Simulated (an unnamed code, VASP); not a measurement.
# KI in VASP and in the unnamed code

```
K I
1.0
     0.00000    3.43973    3.57116
     3.43973    0.00000    3.57116
     3.43973    3.43973    0.00000
K I
1 1
Direct
  0.00000 0.00000 0.00000
  0.50000 0.50000 0.50000
```

Change from the starting cell: epitaxial_xy strain -3.0%.

Alike in both runs: task single point; functional HSE06; k mesh 4 × 4 × 4; no spin polarisation.

|  | VASP | unnamed code |
| --- | --- | --- |
| version | VASP 6.6.1 | unnamed code |
| potentials or method | VASP PAW PBE potentials, release 64 (K_sv, I) | plane waves, PAW |
| plane-wave cutoff (eV) | 520 | 420 |
| occupations | gaussian, width 0.01 eV | fixed |
| valence electrons in the cell | 16 | 26 |

```csv
,VASP,unnamed code,unnamed code less VASP
gap on the k mesh at the Fermi level (eV),5.06,5.07,+0.013
pressure (GPa),1.1,1.1,-0.01
"traceless stress, the component that is largest in VASP (GPa)",-0.77,-0.77,+0.007
```

VASP's potentials hold 16 valence electrons a cell and the unnamed code's 26, so a difference there can come from the potentials and not from the codes. The unnamed code's warnings: stress exchange threshold loose, stress scf threshold loose.

Spin-orbit coupling is off throughout.
